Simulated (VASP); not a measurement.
# CrSeO in VASP: notebook

CrSeO is run at these levels: PBE, r2SCAN; tasks: single point.

Everything below comes from runs of VASP 6.6.1. Logs are shortened: lines on timing, memory, paths and dates and some standing lists are left out, and cuts for length are marked.

### 1 The cell of the first run

The cell holds a slab with vacuum, 3 atoms: a = 2.918 Å, b = 2.918 Å, c = 29.638 Å, α = 90.00°, β = 90.00°, γ = 120.00°.

### 2 Single point, PBE

INCAR

```
SYSTEM = CrSeO
ALGO     = Normal         ! electronic algorithm
DIPOL    = 0.5 0.5 0.304
EDIFF    = 1E-6           ! SCF threshold, eV
ENCUT    = 520            ! plane-wave cutoff, eV
GGA      = PE             ! functional
IDIPOL   = 3            
ISIF     = 2              ! what is computed and relaxed
ISMEAR   = -1             ! smearing method
LASPH    = .TRUE.         ! aspherical terms in the spheres
LCHARG   = .TRUE.         ! write CHGCAR
LDIPOL   = .TRUE.       
LELF     = .TRUE.         ! ELF
LREAL    = .FALSE.        ! projectors in reciprocal space
LVACPOTAV= .TRUE.       
LVHAR    = .TRUE.       
LWAVE    = .FALSE.        ! write WAVECAR
NBANDS   = 19             ! bands
NELM     = 100            ! most SCF steps
PREC     = Accurate       ! precision mode
SIGMA    = 0.02           ! smearing width, eV
```

KPOINTS

```
k-points
0
G
  12 12 1
  0 0 0
```

POSCAR

```
CrSeO
1.0
    2.9179464745      0.0000000000      0.0000000000
   -1.4589732373      2.5270157738      0.0000000000
    0.0000000000      0.0000000000     29.6375219608
Cr O Se
1 1 1
Direct
    0.3333333333      0.6666666667      0.3118933592
    0.6666666667      0.3333333333      0.3447368688
    0.6666666667      0.3333333333      0.2543771105
```

Potentials or basis: VASP PAW PBE potentials, release 64 (Cr_pv, O, Se).

Command:

```bash
$ cat potpaw_PBE.64/Cr_pv/POTCAR potpaw_PBE.64/O/POTCAR potpaw_PBE.64/Se/POTCAR > POTCAR
$ mpirun -np 1 vasp_std > vasp.out
```

OUTCAR:

```text
SYSTEM = CrSeO
   EDIFF = 1E-6
   ENCUT = 520
   GGA = PE
   ISIF = 2
   ISMEAR = -1
   LASPH = .TRUE.
   LREAL = .FALSE.
   NELM = 100
   PREC = Accurate

 ion  position               nearest neighbor table
   1  0.333  0.667  0.312-   2 1.95   2 1.95   2 1.95   3 2.40   3 2.40   3 2.40
   2  0.667  0.333  0.345-   1 1.95   1 1.95   1 1.95
   3  0.667  0.333  0.254-   1 2.40   1 2.40   1 2.40

  LATTYP: Found a hexagonal cell.
 ALAT       =     2.9179464745
 C/A-ratio  =    10.1569793071

  Lattice vectors:

 A1 = (   2.9179464745,   0.0000000000,   0.0000000000)
 A2 = (  -1.4589732373,   2.5270157738,   0.0000000000)
 A3 = (   0.0000000000,   0.0000000000,  29.6375219608)

Analysis of symmetry for initial positions (statically):
=====================================================================
 Subroutine PRICEL returns:
 Original cell was already a primitive cell.

 Routine SETGRP: Setting up the symmetry group for a
 hexagonal supercell.

 Subroutine GETGRP returns: Found  6 space group operations
 (whereof  6 operations were pure point group operations)
 out of a pool of 24 trial point group operations.

The static configuration has the point symmetry C_3v.

Analysis of symmetry for dynamics (positions and initial velocities):
=====================================================================
 Subroutine PRICEL returns:
 Original cell was already a primitive cell.

 Routine SETGRP: Setting up the symmetry group for a
 hexagonal supercell.

 Subroutine GETGRP returns: Found  6 space group operations
 (whereof  6 operations were pure point group operations)
 out of a pool of 24 trial point group operations.

The dynamic configuration has the point symmetry C_3v.

 Subroutine INISYM returns: Found  6 space group operations
 (whereof  6 operations are pure point group operations),
 and found     1 'primitive' translations

----------------------------------------------------------------------------------------

                                     Primitive cell

  volume of cell :     218.5381

  direct lattice vectors                    reciprocal lattice vectors
     2.917946474  0.000000000  0.000000000     0.342706766  0.197861844  0.000000000
    -1.458973237  2.527015774  0.000000000     0.000000000  0.395723687  0.000000000
     0.000000000  0.000000000 29.637521961     0.000000000  0.000000000  0.033741013

  length of vectors
     2.917946474  2.917946475 29.637521961     0.395723687  0.395723687  0.033741013

  position of ions in fractional coordinates (direct lattice)
     0.333333333  0.666666667  0.311893359
[... 77 lines left out ...]
   NSW    =      0    number of steps for IOM
   IBRION =     -1    ionic relax: 0-MD 1-quasi-New 2-CG
   NFREE  =      0    steps in history (QN), initial steepest desc. (CG)
   ISIF   =      2    stress and relaxation
   ISYM   =      2    0-nonsym 1-usesym 2-fastsym
   POTIM  = 0.5000    time-step for ionic-motion
   TEBEG  =    0.0;   TEEND  =   0.0 temperature during run
   PSTRESS=    0.0 pullay stress
   NELECT =      24.0000    total number of electrons
   NUPDOWN=      -1.0000    fix difference up-down
   EMIN   =  10.00;   EMAX   =-10.00  energy-range for DOS
   EFERMI =   0.00;   METHOD = LEGACY
   ISMEAR =    -1;   SIGMA  =   0.02  broadening in eV -4-tet -1-fermi 0-gaus
   EFERMI_NEDOS =   21; number of points for ismear=-14 and -15
   IALGO  =     38    algorithm
   IMIX   =      4    mixing-type and parameters
     AMIX     =   0.40;   BMIX     =  1.00
     AMIX_MAG =   1.60;   BMIX_MAG =  1.00
  volume/ion in A,a.u.               =      72.85       491.59
  Fermi-wavevector in a.u.,A,eV,Ry     =   0.783976  1.481500  8.362394  0.614619
  Thomas-Fermi vector in A             =   1.888014
   LORBIT       =      0    0 simple, 1 ext, 2 COOP (PROOUT), +10 PAW based schemes
   GGA     = PE    functional components
   LHFCALC =     F    Hartree Fock is set to
   AEXX    =    0.0000 exact exchange contribution
   IVDW    =     0    specifies the selected vdW correction
   LEPSILON=     F    determine dielectric tensor
   LRPA    =     F    only Hartree local field effects (RPA)
 non-spin polarized calculation
  energy-cutoff  :      520.00
  volume of cell :      218.54
 maximum number of plane-waves:      6003
 NGX is ok and might be reduce to    24
   NGX = 11   NGY = 11   NGZ =111

 number of electron      23.9999999 magnetization

 dipolmoment           0.000000      0.000000      0.104913 electrons x Angstroem

 Free energy of the ion-electron system (eV)
  ---------------------------------------------------
  ext. energy  EPLUGINS =         0.00000000
  ---------------------------------------------------
  free energy    TOTEN  =       -20.67090586 eV

  energy without entropy =      -20.66823637  energy(sigma->0) =      -20.66957112

 E-fermi :  -2.9958     XC(G=0):  -2.4496

 val. band max:       -3.0751925016   @ k =   0.3333   0.3333   0.0000
 cond. band min:      -2.9874876579   @ k =   0.3333   0.2500   0.0000
 fundamental gap:      0.0877048437
 Fermi energy:        -2.9958095223

 k-point     1 :       0.0000    0.0000    0.0000
  band No.  band energies     occupation
      1     -47.1020      2.00000
      2     -46.9308      2.00000
      3     -46.9308      2.00000
      4     -22.3756      2.00000
      5     -19.4180      2.00000
      6      -9.8546      2.00000
[... 395 lines left out ...]
      6      -9.5667      2.00000
[... 11 lines left out ...]
     18       3.6039      0.00000
     19       4.0410      0.00000

------------------------ aborting loop because EDIFF is reached ----------------------------------------

  FORCE on cell =-STRESS in cart. coord.  units (eV):
  Direction    XX          YY          ZZ          XY          YZ          ZX
  --------------------------------------------------------------------------------------
  -------------------------------------------------------------------------------------
  Total        0.8229395      0.8229395      0.9993864     -0.0000000     -0.0000000      0.0000000
  in kB        6.0332502      6.0332502      7.3268424     -0.0000000     -0.0000000      0.0000000
  external PRESSURE =       6.4644476 kB  Pullay stress =       0.0000000 kB

 VOLUME and BASIS-vectors are now :
 -----------------------------------------------------------------------------
  energy-cutoff  :      520.00
  volume of cell :      218.54
      direct lattice vectors                 reciprocal lattice vectors
     2.917946474  0.000000000  0.000000000     0.342706766  0.197861844  0.000000000
    -1.458973237  2.527015774  0.000000000     0.000000000  0.395723687  0.000000000
     0.000000000  0.000000000 29.637521961     0.000000000  0.000000000  0.033741013

 POSITION                                       TOTAL-FORCE (eV/Angst)
 -----------------------------------------------------------------------------------
     -0.00000      1.68468      9.24375        -0.000000      0.000000      0.081751
      1.45897      0.84234     10.21715         0.000000     -0.000000      0.331271
      1.45897      0.84234      7.53911        -0.000000      0.000000     -0.413022
 -----------------------------------------------------------------------------------
    total drift:                               -0.000000      0.000000      0.001117

  FREE ENERGIE OF THE ION-ELECTRON SYSTEM (eV)
  ---------------------------------------------------
  free  energy   TOTEN  =       -20.6709058602 eV

  energy  without entropy=      -20.6682363728  energy(sigma->0) =      -20.66957112

 vacuum level on the upper side and lower side of the slab         3.498         0.923
```

OSZICAR:

```text
N       E                     dE             d eps       ncg     rms          rms(c)
DAV:   1     0.180352631077E+03    0.18035E+03   -0.11663E+04   914   0.971E+02
DAV:   2    -0.598031969987E+01   -0.18633E+03   -0.18156E+03   966   0.253E+02
DAV:   3    -0.254600939750E+02   -0.19480E+02   -0.19319E+02   877   0.826E+01
[... 18 lines left out ...]
DAV:  22    -0.206708983213E+02   -0.92763E-05   -0.84161E-07   626   0.618E-03    0.514E-04
DAV:  23    -0.206709018411E+02   -0.35199E-05   -0.17019E-07   542   0.232E-03    0.121E-03
DAV:  24    -0.206709034642E+02   -0.16231E-05   -0.30060E-08   485   0.922E-04    0.957E-04
DAV:  25    -0.206709054409E+02   -0.19767E-05   -0.18308E-07   549   0.277E-03    0.486E-04
DAV:  26    -0.206709058602E+02   -0.41925E-06   -0.19838E-08   485   0.117E-03
   1 F= -.20670906E+02 E0= -.20669571E+02  d E =-.266949E-02
```

Wall time 2.5 min (1 thread of AMD EPYC 7R13 (Zen 3), shared host); peak memory 0.38 GiB.

Results:

* Free energy: -20.6709 eV
* Largest force: 0.413 eV/Å
* Band gap on the k mesh: zero (bands 12 and 13 overlap by 0.31 eV)

Forces on the atoms (eV/Å):
```
Cr   0.000  0.000  0.082
O    0.000  0.000  0.331
Se   0.000  0.000 -0.413
```

Caveat: the run has no spin polarisation; semilocal functionals often make such compounds metallic where correlation or magnetic order opens a gap, which also shifts bond lengths.

### 3 Single point, r2SCAN

POSCAR is that of step 2.

INCAR.step1

```
SYSTEM = CrSeO
PREC = Accurate
ENCUT = 520
ISMEAR = -1
SIGMA = 0.02
LREAL = .FALSE.
LASPH = .TRUE.
NELM = 80
LDIPOL = .TRUE.
IDIPOL = 3
DIPOL = 0.5 0.5 0.304
NBANDS = 19
GGA = PE
ALGO = Normal
EDIFF = 1E-4
LWAVE = .TRUE.
LCHARG = .FALSE.
```

INCAR.step2

```
SYSTEM = CrSeO
PREC = Accurate
ENCUT = 520
EDIFF = 1E-7
ISMEAR = -1
SIGMA = 0.02
LREAL = .FALSE.
LASPH = .TRUE.
NELM = 80
ALGO = Normal
ISIF = 2
LWAVE = .FALSE.
LCHARG = .FALSE.
LDIPOL = .TRUE.
IDIPOL = 3
DIPOL = 0.5 0.5 0.304
METAGGA = R2SCAN
LMIXTAU = .TRUE.
NBANDS = 19
ISTART = 1
```

KPOINTS

```
regular mesh
0
G
  12 12 1
  0 0 0
```

Potentials or basis: VASP PAW PBE potentials, release 64 (Cr_pv, O, Se).

Command:

```bash
$ cat potpaw_PBE.64/Cr_pv/POTCAR potpaw_PBE.64/O/POTCAR potpaw_PBE.64/Se/POTCAR > POTCAR
$ cp INCAR.step1 INCAR
$ mpirun -np 1 vasp_std > vasp.out
$ cp INCAR.step2 INCAR
$ mpirun -np 1 vasp_std > vasp.out
```

OUTCAR:

```text
SYSTEM = CrSeO
   PREC = Accurate
   ENCUT = 520
   EDIFF = 1E-7
   ISMEAR = -1
   LREAL = .FALSE.
   LASPH = .TRUE.
   NELM = 80
   ISIF = 2
   METAGGA = R2SCAN
   ISTART = 1

 ion  position               nearest neighbor table
   1  0.333  0.667  0.312-   2 1.95   2 1.95   2 1.95   3 2.40   3 2.40   3 2.40
   2  0.667  0.333  0.345-   1 1.95   1 1.95   1 1.95
   3  0.667  0.333  0.254-   1 2.40   1 2.40   1 2.40

  LATTYP: Found a hexagonal cell.
 ALAT       =     2.9179464745
 C/A-ratio  =    10.1569793071

  Lattice vectors:

 A1 = (   2.9179464745,   0.0000000000,   0.0000000000)
 A2 = (  -1.4589732373,   2.5270157738,   0.0000000000)
 A3 = (   0.0000000000,   0.0000000000,  29.6375219608)

Analysis of symmetry for initial positions (statically):
=====================================================================
 Subroutine PRICEL returns:
 Original cell was already a primitive cell.

 Routine SETGRP: Setting up the symmetry group for a
 hexagonal supercell.
[... 164 lines left out ...]

 E-fermi :  -3.1764     XC(G=0):  -2.4440

 val. band max:       -3.2640051789   @ k =   0.3333   0.3333   0.0000
 cond. band min:      -3.1685309328   @ k =   0.3333   0.2500   0.0000
 fundamental gap:      0.0954742461
 Fermi energy:        -3.1763689225

 k-point     1 :       0.0000    0.0000    0.0000
  band No.  band energies     occupation
      1     -48.9776      2.00000
      2     -48.8132      2.00000
      3     -48.8132      2.00000
      4     -23.7321      2.00000
      5     -20.3520      2.00000
      6     -10.3438      2.00000
[... 395 lines left out ...]
      6     -10.0192      2.00000
[... 11 lines left out ...]
     18       3.9167      0.00000
     19       4.2696      0.00000

------------------------ aborting loop because EDIFF is reached ----------------------------------------

 vacuum level on the upper side and lower side of the slab       (xc-potential included)         1.321        -1.343

  FORCE on cell =-STRESS in cart. coord.  units (eV):
  Direction    XX          YY          ZZ          XY          YZ          ZX
  --------------------------------------------------------------------------------------
  -------------------------------------------------------------------------------------
  Total        0.1670608      0.1670608      0.1317565     -0.0000000      0.0000000      0.0000000
  in kB        1.2247799      1.2247799      0.9659521     -0.0000000      0.0000000      0.0000000
  external PRESSURE =       1.1385040 kB  Pullay stress =       0.0000000 kB

 VOLUME and BASIS-vectors are now :
 -----------------------------------------------------------------------------
  energy-cutoff  :      520.00
  volume of cell :      218.54
      direct lattice vectors                 reciprocal lattice vectors
     2.917946474  0.000000000  0.000000000     0.342706766  0.197861844  0.000000000
    -1.458973237  2.527015774  0.000000000     0.000000000  0.395723687  0.000000000
     0.000000000  0.000000000 29.637521961     0.000000000  0.000000000  0.033741013

 POSITION                                       TOTAL-FORCE (eV/Angst)
 -----------------------------------------------------------------------------------
     -0.00000      1.68468      9.24375        -0.000000     -0.000000     -0.025368
      1.45897      0.84234     10.21715         0.000000      0.000000      0.073527
      1.45897      0.84234      7.53911         0.000000      0.000000     -0.048159
 -----------------------------------------------------------------------------------
    total drift:                               -0.000004      0.000003      0.003510

  FREE ENERGIE OF THE ION-ELECTRON SYSTEM (eV)
  ---------------------------------------------------
  free  energy   TOTEN  =       -37.8424170377 eV

  energy  without entropy=      -37.8398523242  energy(sigma->0) =      -37.84113468

 vacuum level on the upper side and lower side of the slab         3.564         0.852
```

Run time: 10 min. Hardware: 1 thread of AMD EPYC 7R13 (Zen 3), shared host; peak memory 0.42 GiB.

Results:

| Item | Value |
| --- | --- |
| Free energy | -37.8424 eV |
| Largest force | 0.074 eV/Å |
| Band gap on the k mesh | zero (bands 12 and 13 overlap by 0.32 eV) |

Forces on the atoms (eV/Å):
```
Cr   0.000  0.000 -0.025
O    0.000  0.000  0.074
Se   0.000  0.000 -0.048
```

Caveat: the PAW data sets were made with another functional, which shifts forces and pressure a little; the run has no spin polarisation; semilocal functionals often make such compounds metallic where correlation or magnetic order opens a gap, which also shifts bond lengths. With open d or f shells a metallic result of r2SCAN can be an artefact of self-interaction; +U or a hybrid may open a gap.

The gap in the log of VASP goes by the Fermi energy; the results here count the filled bands.